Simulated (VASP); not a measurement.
Write the native input for VASP 6.6.1 that does the following.

```yaml
Task: single point
Functional: PBE
Potentials_or_basis: VASP PAW PBE potentials, release 64 (B, N)
Cutoff: 600 eV
k_mesh: 12 × 12 × 4
Occupations: gaussian, width 0.01 eV
Spin: no spin polarisation
Dipole_correction: no
Further_INCAR_settings: ALGO = Normal; EDIFF = 1e-06; NBANDS = 16
```

The structure of BN lies in POSCAR:

```
BN
1.0
    2.5008332569      0.0000000000      0.0000000000
   -1.2504166284      2.1657851311      0.0000000000
    0.0000000000      0.0000000000      6.2259822198
B N
2 2
Direct
    0.3333333333      0.6666666667      0.2500000000
    0.6666666667      0.3333333333      0.7500000000
    0.3333333333      0.6666666667      0.7500000000
    0.6666666667      0.3333333333      0.2500000000
```

One way to write it, as run:

INCAR

```
SYSTEM = BN
ALGO = Normal
EDIFF = 1E-6
ENCUT = 600
GGA = PE
GGA_COMPAT = .FALSE.
ISIF = 2
ISMEAR = 0
LASPH = .TRUE.
LCHARG = .FALSE.
LREAL = .FALSE.
LWAVE = .FALSE.
NBANDS = 16
NELM = 120
PREC = Accurate
SIGMA = 0.01
```

KPOINTS

```
k-points
0
G
  12 12 4
  0 0 0
```

Potentials or basis: VASP PAW PBE potentials, release 64 (B, N).

Command:

```bash
$ cat potpaw_PBE.64/B/POTCAR potpaw_PBE.64/N/POTCAR > POTCAR
$ mpirun -np 1 vasp_std > vasp.out
```

Results of the run:

The pressure is 5.5 GPa and the band gap on the k mesh is 4.14 eV (least direct gap 4.48 eV).

Caveat: the cell stands under pressure; this functional lacks dispersion, which binds layers or chains, so the pressure and a relaxed spacing across them are unreliable.

Run time: 18 s on 1 thread of Intel Xeon 8481C (shared host), peak memory 0.16 GiB.
